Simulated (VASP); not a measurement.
Wanted: the native input for a VASP 6.6.1 run.

```
Task                   : relaxation of cell and atoms
Functional             : PBE
Potentials or basis    : VASP PAW PBE potentials, release 64 (Sb, Se)
Cutoff                 : 600 eV
k mesh                 : 12 × 12 × 8
Occupations            : gaussian, width 0.1 eV
Spin                   : no spin polarisation
Dipole correction      : no
Further INCAR settings : ALGO = Normal; EDIFF = 1e-07; IBRION = 2; EDIFFG = -0.01; NSW = 80; ISIF = 3
```

The structure of SbSe2 lies in POSCAR:

```
SbSe2
1.0
    3.8830175967      0.0000000000      0.0000000000
   -1.9415087984      3.3627918821      0.0000000000
    0.0000000000      0.0000000000      6.5008675400
Sb Se
1 2
Direct
    0.0000000000      0.0000000000      0.0000000000
    0.6666666667      0.3333333333      0.7418504328
    0.3333333333      0.6666666667      0.2581495672
```

These files were run (other wordings do the same):

INCAR

```
ALGO = Normal
EDIFF = 1E-7
EDIFFG = -0.01
ENCUT = 600
GGA = PE
IBRION = 2
ISIF = 3
ISMEAR = 0
LASPH = True
LCHARG = False
LREAL = False
LWAVE = False
NELM = 100
NSW = 80
PREC = Accurate
SIGMA = 0.1
```

KPOINTS

```
k-points
0
Gamma
  12 12 8
```

Potentials or basis: VASP PAW PBE potentials, release 64 (Sb, Se).

The run is started by

```bash
$ cat potpaw_PBE.64/Sb/POTCAR potpaw_PBE.64/Se/POTCAR > POTCAR
$ mpirun -np 1 vasp_std > vasp.out
```

It gave:

```
Relaxed volume                        : 28.78 Å³/atom
Relaxed cell                          : a = 3.889 Å, b = 3.889 Å, c = 6.591 Å, α = 90.00°, β = 90.00°, γ = 120.00°
Space group after relaxing (to 0.1 Å) : P-3m1 (No. 164)
Energy gained by relaxing             : 0.3 meV/atom
Ionic steps                           : 15
Pressure after relaxing               : 0.0 GPa
Band gap on the k mesh                : zero (an odd number of electrons rules out a gap without spin polarisation)
```

Caveat: spin-orbit coupling is left out, which moves the levels of the heavy elements; this functional lacks dispersion, which binds layers or chains, so the pressure and a relaxed spacing across them are unreliable; an odd number of electrons without spin polarisation forces a metal; a magnetic or distorted state may lie lower.

It took 9.5 min on 1 thread of AMD EPYC 9R45 96-Core Processor (Zen 5), with other jobs on the host, peak memory 0.35 GiB.
